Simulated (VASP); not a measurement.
The system is RbCl.

```xyz
2
Lattice="0.0000 3.2298 3.2298 3.2298 0.0000 3.2298 3.2298 3.2298 0.0000" Properties=species:S:1:pos:R:3 pbc="T T T"
Rb    0.0000    0.0000    0.0000
Cl    3.2298    3.2298    3.2298
```

Base run:

| Item | Value |
| --- | --- |
| Program | VASP 6.6.1 |
| Functional | LDA |
| Potentials or basis | VASP PAW LDA potentials, release 64 (Rb_sv, Cl) |
| Cutoff | 500 eV |
| k mesh | 7 × 7 × 7 |
| Occupations | fermi-dirac, width 0.05 eV |
| Spin | no spin polarisation |

Its results: band gap on the k mesh 4.73 eV; pressure -0.7 GPa.

Task: The run is repeated on the same cell with these changes: functional from LDA to r2SCAN; potentials or basis from VASP PAW LDA potentials, release 64 (Rb_sv, Cl) to VASP PAW PBE potentials, release 64 (Rb_sv, Cl); cutoff from 500 eV to 550 eV. What comes out?

Result: Band gap on the k mesh 5.79 eV; pressure 1.4 GPa.

Caveats: the PAW data sets were made with another functional, which shifts forces and pressure a little (at least some runs); an odd mesh through Γ misses points on the zone boundary, where band edges can lie (at least some runs).

Wall time of the runs with 2 atoms in the input: LDA single point, 23 s; r2SCAN single point, 95 s. They ran on one MPI rank of AMD EPYC 7R43 (Zen 3). Launch command: `mpirun -np 1 vasp_std > vasp.out`. This isn't a like-for-like benchmark. The hosts were shared with other jobs.
